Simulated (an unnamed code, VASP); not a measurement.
# NbCuP2: VASP beside the unnamed code

```
Nb Cu P
1.0
     3.61706    0.00000    0.00000
     0.00000    3.61706    0.00000
     0.00000    0.00000    3.89592
Nb Cu P
1 1 2
Direct
  0.00000 0.00000 0.50000
  0.00000 0.00000 0.00000
  0.50000 0.50000 0.00000
  0.50000 0.50000 0.50000
```

Alike in both runs: task relaxation of cell and atoms; functional PBE; k mesh 6 × 6 × 4; occupations gaussian, width 0.1 eV; no spin polarisation.

```csv
,VASP,unnamed code
version,VASP 6.6.1,unnamed code
potentials or method,"VASP PAW PBE potentials, release 64 (Nb_sv, Cu, P)","scalar-relativistic, plane waves, PAW"
plane-wave cutoff (eV),600,420
valence electrons in the cell,34,42
```

The unnamed code gave:

```
gap on the k mesh at the Fermi level, each at its own relaxed structure (eV)  : none
relaxed volume (Å³/atom)                                                      : 16.29
relaxed length of the cell vector where the two differ most in proportion (Å) : 5.384
```

What did VASP give for the same quantities?

gap on the k mesh at the Fermi level, each at its own relaxed structure (eV): none; relaxed volume (Å³/atom): 16.21; relaxed length of the cell vector where the two differ most in proportion (Å): 5.373.

A gap of «none» marks a metal or a gap that the smearing closes. VASP's potentials hold 34 valence electrons a cell and the unnamed code's 42, so a difference there can come from the potentials and not from the codes.

The k mesh is coarse, so the values compare programs but aren't converged. Noted on VASP's run: the volume moved by over 15 %.

Time and hardware:

|  | VASP | unnamed code |
| --- | --- | --- |
| wall time | not given | 34 s |
| run on | 1 core | 1 thread |
| processor | Intel Xeon Platinum 8375C (Ice Lake) | Intel Xeon 6975P-C (Granite Rapids) |
| launch command | `mpirun -np 1 vasp_std > vasp.out` | `dft run input.yaml --threads 1 --pin off --max-ram 2048MiB --backend cpu --events-out ev --progress --plain --runs-dir out` |

Each run was timed once on a host shared with other jobs, which can slow it. The unnamed code's time covers its whole relaxation, of 14 steps. The unnamed code was a development build.
